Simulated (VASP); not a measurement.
## SiO2 (SiO2 (P3_221)): single point with PBE

SiO2 (SiO2 (P3_221)):

```
CELL_PARAMETERS angstrom
5.02082 0.00000 0.00000
-2.51041 4.34816 0.00000
0.00000 0.00000 5.50927
ATOMIC_POSITIONS crystal
Si 0.00000 0.47647 0.33333
Si 0.52353 0.52353 0.00000
Si 0.47647 0.00000 0.66667
O 0.15858 0.74414 0.53885
O 0.58556 0.84142 0.87218
O 0.25586 0.41444 0.20552
O 0.41444 0.25586 0.79448
O 0.84142 0.58556 0.12782
O 0.74414 0.15858 0.46115
```

```yaml
Program: VASP 6.6.1
Task: single point
Functional: PBE
Potentials_or_basis: VASP PAW PBE potentials, release 64 (Si, O)
Cutoff: 600 eV
k_mesh: 4 × 4 × 4
Occupations: fermi-dirac, width 0.01 eV
Spin: no spin polarisation
Dipole_correction: no
Further_INCAR_settings: ALGO = Normal; EDIFF = 1e-06; NBANDS = 34
```

```yaml
Pressure: -0.2 GPa
Largest_force: 0.017 eV/Å
Band_gap_on_the_k_mesh: 5.70 eV, indirect (least direct gap 6.01 eV)
```

Forces on the atoms (eV/Å):
```
Si   0.006 -0.011  0.000
Si   0.006  0.011  0.000
Si  -0.013  0.000  0.000
O    0.016 -0.004 -0.007
O   -0.011 -0.012 -0.007
O   -0.005  0.015 -0.007
O    0.016  0.004  0.007
O   -0.005 -0.015  0.007
O   -0.011  0.012  0.007
```

Levels at points of the mesh, in eV from the valence-band top:
```csv
k point,band 22,band 23,band 24,band 25,band 26,band 27
"(0.00, 0.00, 0.00)",-0.49,-0.32,-0.32,5.70,9.09,9.09
"(0.50, 0.00, 0.00)",-0.78,-0.25,0.00,7.85,8.64,9.45
"(0.00, 0.00, 0.50)",-0.11,-0.11,-0.11,7.59,7.59,8.79
"(0.50, 0.00, 0.50)",-0.75,-0.58,-0.19,8.40,8.96,9.42
```

Run time: 82 s on 1 thread of AMD EPYC 7R43 64-Core Processor (Zen 3) (shared host), peak memory 0.23 GiB.

A k mesh can miss the band edges. A hybrid or GW would open this gap; PBE tends to underestimate it.
